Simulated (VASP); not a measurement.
# WC (Fm-3m) in VASP: a series of runs, part 2 of 2

VASP 6.6.1. Earlier steps stand in the parts before.

## Step 3: Single point, r2SCAN+D3(BJ)

The input, POSCAR:

```
WC
1.0
    0.0000000000      2.1926840000      2.1926840000
    2.1926840000      0.0000000000      2.1926840000
    2.1926840000      2.1926840000      0.0000000000
W C
1 1
Direct
    0.0000000000      0.0000000000      0.0000000000
    0.5000000000      0.5000000000      0.5000000000
```

The input, INCAR.step1:

```
SYSTEM = WC
PREC = Accurate
ENCUT = 1430
ISMEAR = 0
SIGMA = 0.5
LREAL = .False.
LASPH = .True.
NELM = 120
NBANDS = 16
GGA = PE
ALGO = Normal
EDIFF = 1E-5
LWAVE = .True.
LCHARG = .False.
GGA_COMPAT = .False.
```

The input, INCAR.step2:

```
SYSTEM = WC
PREC = Accurate
ENCUT = 1430
EDIFF = 1E-6
ISMEAR = 0
SIGMA = 0.5
LREAL = .False.
LASPH = .True.
NELM = 120
ALGO = Normal
ISIF = 2
LWAVE = .False.
LCHARG = .True.
METAGGA = R2SCAN
LMIXTAU = .True.
IVDW = 12
VDW_S6 = 1.0
VDW_S8 = 0.78981345
VDW_A1 = 0.49484001
VDW_A2 = 5.73083694
LELF = .True.
LVHAR = .True.
NBANDS = 16
ISTART = 1
GGA_COMPAT = .False.
```

The input, KPOINTS:

```
Automatic mesh
0
Gamma
  11 11 11
  0 0 0
```

Potentials or basis: VASP PAW PBE potentials, release 64 (W_sv, C_h).

Run with:

```
cat potpaw_PBE.64/W_sv/POTCAR potpaw_PBE.64/C_h/POTCAR > POTCAR
cp INCAR.step1 INCAR
mpirun -np 1 vasp_std > vasp.out
cp INCAR.step2 INCAR
mpirun -np 1 vasp_std > vasp.out
```

OUTCAR:

```text
SYSTEM = WC
   PREC = Accurate
   ENCUT = 1430
   EDIFF = 1E-6
   ISMEAR = 0
   LREAL = .False.
   LASPH = .True.
   NELM = 120
   ISIF = 2
   METAGGA = R2SCAN
   IVDW = 12
   ISTART = 1
 IVDW          = 12

 ion  position               nearest neighbor table
   1  0.000  0.000  0.000-   2 2.19   2 2.19   2 2.19   2 2.19   2 2.19   2 2.19
   2  0.500  0.500  0.500-   1 2.19   1 2.19   1 2.19   1 2.19   1 2.19   1 2.19

  LATTYP: Found a face centered cubic cell.
 ALAT       =     4.3853680000

  Lattice vectors:

 A1 = (   0.0000000000,   2.1926840000,   2.1926840000)
 A2 = (   2.1926840000,   0.0000000000,   2.1926840000)
 A3 = (   2.1926840000,   2.1926840000,   0.0000000000)

Analysis of symmetry for initial positions (statically):
=====================================================================
 Subroutine PRICEL returns:
 Original cell was already a primitive cell.

 Routine SETGRP: Setting up the symmetry group for a
 face centered cubic supercell.

 Subroutine GETGRP returns: Found 48 space group operations
 (whereof 48 operations were pure point group operations)
 out of a pool of 48 trial point group operations.

The static configuration has the point symmetry O_h .

Analysis of symmetry for dynamics (positions and initial velocities):
=====================================================================
 Subroutine PRICEL returns:
 Original cell was already a primitive cell.

 Routine SETGRP: Setting up the symmetry group for a
 face centered cubic supercell.

 Subroutine GETGRP returns: Found 48 space group operations
 (whereof 48 operations were pure point group operations)
 out of a pool of 48 trial point group operations.

The dynamic configuration has the point symmetry O_h .

 Subroutine INISYM returns: Found 48 space group operations
 (whereof 48 operations are pure point group operations),
 and found     1 'primitive' translations

----------------------------------------------------------------------------------------

                                     Primitive cell

  volume of cell :      21.0842

  direct lattice vectors                    reciprocal lattice vectors
     0.000000000  2.192684000  2.192684000    -0.228031034  0.228031034  0.228031034
     2.192684000  0.000000000  2.192684000     0.228031034 -0.228031034  0.228031034
     2.192684000  2.192684000  0.000000000     0.228031034  0.228031034 -0.228031034

  length of vectors
     3.100923451  3.100923451  3.100923451     0.394961337  0.394961337  0.394961337

  position of ions in fractional coordinates (direct lattice)
     0.000000000  0.000000000  0.000000000
     0.500000000  0.500000000  0.500000000

  ion indices of the primitive-cell ions
   primitive index   ion index
                 1           1
                 2           2

----------------------------------------------------------------------------------------

 KPOINTS: Automatic mesh

Automatic generation of k-mesh.
 Grid dimensions read from file:
 generate k-points for:   11   11   11

 Generating k-lattice:

  Cartesian coordinates                     Fractional coordinates (reciprocal lattice)
    -0.020730094  0.020730094  0.020730094     0.090909091  0.000000000  0.000000000
     0.020730094 -0.020730094  0.020730094     0.000000000  0.090909091  0.000000000
     0.020730094  0.020730094 -0.020730094     0.000000000  0.000000000  0.090909091

  Length of vectors
     0.035905576  0.035905576  0.035905576

  Shift w.r.t. Gamma in fractional coordinates (k-lattice)
     0.000000000  0.000000000  0.000000000

 Subroutine IBZKPT returns following result:
 ===========================================

 Found     56 irreducible k-points:

 Following reciprocal coordinates:
            Coordinates               Weight
  0.000000  0.000000  0.000000      1.000000
  0.090909  0.000000  0.000000      8.000000
  0.181818  0.000000  0.000000      8.000000
  0.272727  0.000000  0.000000      8.000000
  0.363636  0.000000  0.000000      8.000000
  0.454545  0.000000  0.000000      8.000000
[... 16 lines left out ...]
 -0.272727  0.181818  0.000000     24.000000
 -0.181818  0.181818  0.000000     12.000000
 [... further k-points ...]
   k-points           NKPTS =     56   k-points in BZ     NKDIM =     56   number of bands    NBANDS=     16
   number of dos      NEDOS =    301   number of ions     NIONS =      2
   total plane-waves  NPLWV =  64000
   dimension x,y,z NGX =    40 NGY =   40 NGZ =   40
   dimension x,y,z NGXF=    80 NGYF=   80 NGZF=   80
   ions per type =               1   1
   NGX,Y,Z   is equivalent  to a cutoff of  21.44, 21.44, 21.44 a.u.
   NGXF,Y,Z  is equivalent  to a cutoff of  42.89, 42.89, 42.89 a.u.
 SYSTEM =  WC
   PREC   = accura    normal or accurate (medium, high low for compatibility)
   ISTART =      1    job   : 0-new  1-cont  2-samecut
   ICHARG =      0    charge: 1-file 2-atom 10-const
   ISPIN  =      1    spin polarized calculation?
   LNONCOLLINEAR =      F non collinear calculations
   LSORBIT =      F    spin-orbit coupling
   LASPH  =      T    aspherical Exc in radial PAW
   ENCUT  = 1430.0 eV 105.10 Ry   10.25 a.u.   9.56  9.56  9.56*2*pi/ulx,y,z
   NELM   =    120;   NELMIN=  2; NELMDL=  0     # of ELM steps
   EDIFF  = 0.1E-05   stopping-criterion for ELM
   LREAL  =      F    real-space projection
   EDIFFG = 0.1E-04   stopping-criterion for IOM
   NSW    =      0    number of steps for IOM
   IBRION =     -1    ionic relax: 0-MD 1-quasi-New 2-CG
   NFREE  =      0    steps in history (QN), initial steepest desc. (CG)
   ISIF   =      2    stress and relaxation
   ISYM   =      2    0-nonsym 1-usesym 2-fastsym
   POTIM  = 0.5000    time-step for ionic-motion
   TEBEG  =    0.0;   TEEND  =   0.0 temperature during run
   PSTRESS=    0.0 pullay stress
   NELECT =      18.0000    total number of electrons
   NUPDOWN=      -1.0000    fix difference up-down
   EMIN   =  10.00;   EMAX   =-10.00  energy-range for DOS
   EFERMI =   0.00;   METHOD = LEGACY
   ISMEAR =     0;   SIGMA  =   0.50  broadening in eV -4-tet -1-fermi 0-gaus
   EFERMI_NEDOS =   21; number of points for ismear=-14 and -15
   IALGO  =     38    algorithm
   IMIX   =      4    mixing-type and parameters
     AMIX     =   0.40;   BMIX     =  1.00
     AMIX_MAG =   1.60;   BMIX_MAG =  1.00
  volume/ion in A,a.u.               =      10.54        71.14
  Fermi-wavevector in a.u.,A,eV,Ry     =   1.553029  2.934800 32.815887  2.411900
  Thomas-Fermi vector in A             =   2.657319
   LORBIT       =      0    0 simple, 1 ext, 2 COOP (PROOUT), +10 PAW based schemes
   METAGGA = R2SCAN    functional components
   LHFCALC =     F    Hartree Fock is set to
   AEXX    =    0.0000 exact exchange contribution
   IVDW    =    12    specifies the selected vdW correction
   LEPSILON=     F    determine dielectric tensor
   LRPA    =     F    only Hartree local field effects (RPA)
 non-spin polarized calculation
 Gauss-broadening in eV      SIGMA  =   0.50
  energy-cutoff  :     1430.00
  volume of cell :       21.08
 maximum number of plane-waves:      2637
   NGX = 19   NGY = 19   NGZ = 19

 number of electron      18.0000000 magnetization

 Free energy of the ion-electron system (eV)
  ---------------------------------------------------
  ext. energy  EPLUGINS =         0.00000000
  ---------------------------------------------------
  free energy    TOTEN  =       -60.69275605 eV

  energy without entropy =      -60.56514248  energy(sigma->0) =      -60.62894927

 E-fermi :  12.7238     XC(G=0): -14.8525

 val. band max:       12.7158434531   @ k =  -0.2727   0.0909   0.0000
 cond. band min:      12.7260237685   @ k =  -0.2727   0.4545   0.1818
 fundamental gap:      0.0101803155
 Fermi energy:        12.7238398432

 k-point     1 :       0.0000    0.0000    0.0000
  band No.  band energies     occupation
      1     -64.7203      2.00000
      2     -28.0571      2.00000
      3     -28.0571      2.00000
      4     -28.0571      2.00000
      5      -3.9767      2.00000
      6       9.8943      2.00000
[... 8 lines left out ...]
     15      23.3252      0.00000
     16      36.5508      0.00000
[... 419 lines left out ...]
 k-point    24 :      -0.1818    0.1818    0.0000
  band No.  band energies     occupation
      1     -64.6927      2.00000
      2     -28.4002      2.00000
      3     -28.1970      2.00000
      4     -28.0866      2.00000
      5      -1.7949      2.00000
      6       5.4942      2.00000
[... 8 lines left out ...]
     15      26.2093      0.00000
     16      27.1726      0.00000

 [... further k-points ...]

------------------------ aborting loop because EDIFF is reached ----------------------------------------

 Edisp (eV)   -0.42932

 E8    (eV) :    -0.1575

  FORCE on cell =-STRESS in cart. coord.  units (eV):
  Direction    XX          YY          ZZ          XY          YZ          ZX
  --------------------------------------------------------------------------------------
  -------------------------------------------------------------------------------------
  Total      -0.82731    -0.82731    -0.82731     0.00000    -0.00000    -0.00000
  in kB     -62.86700   -62.86700   -62.86700     0.00000    -0.00000    -0.00000
  external pressure =      -62.87 kB  Pullay stress =        0.00 kB

 VOLUME and BASIS-vectors are now :
 -----------------------------------------------------------------------------
  energy-cutoff  :     1430.00
  volume of cell :       21.08
      direct lattice vectors                 reciprocal lattice vectors
     0.000000000  2.192684000  2.192684000    -0.228031034  0.228031034  0.228031034
     2.192684000  0.000000000  2.192684000     0.228031034 -0.228031034  0.228031034
     2.192684000  2.192684000  0.000000000     0.228031034  0.228031034 -0.228031034

 POSITION                                       TOTAL-FORCE (eV/Angst)
 -----------------------------------------------------------------------------------
      0.00000      0.00000      0.00000         0.000000      0.000000      0.000000
      2.19268      2.19268      2.19268         0.000000      0.000000      0.000000
 -----------------------------------------------------------------------------------
    total drift:                                0.000000     -0.000000     -0.000000

  FREE ENERGIE OF THE ION-ELECTRON SYSTEM (eV)
  ---------------------------------------------------
  free  energy   TOTEN  =       -61.1220794195 eV

  energy  without entropy=      -60.9944658504  energy(sigma->0) =      -61.05827263
```

Wall time 4.9 min (1 thread of Intel Xeon Platinum 8259CL at 2.50GHz (Skylake/Cascade Lake), shared host); peak memory 0.34 GiB.

Results:

| Item | Value |
| --- | --- |
| Free energy | -61.1221 eV |
| Pressure | -6.3 GPa |
| Band gap on the k mesh | zero (bands 9 and 10 overlap by 3.21 eV) |
| Dispersion energy per atom | -0.215 eV |

Caveat: the cell stands under tension; so wide a smearing shifts energies and pressures; the PAW data sets were made with another functional, which shifts forces and pressure a little; spin-orbit coupling is left out, which moves the levels of the heavy elements.

The gap in the log of VASP goes by the Fermi energy; the results here count the filled bands.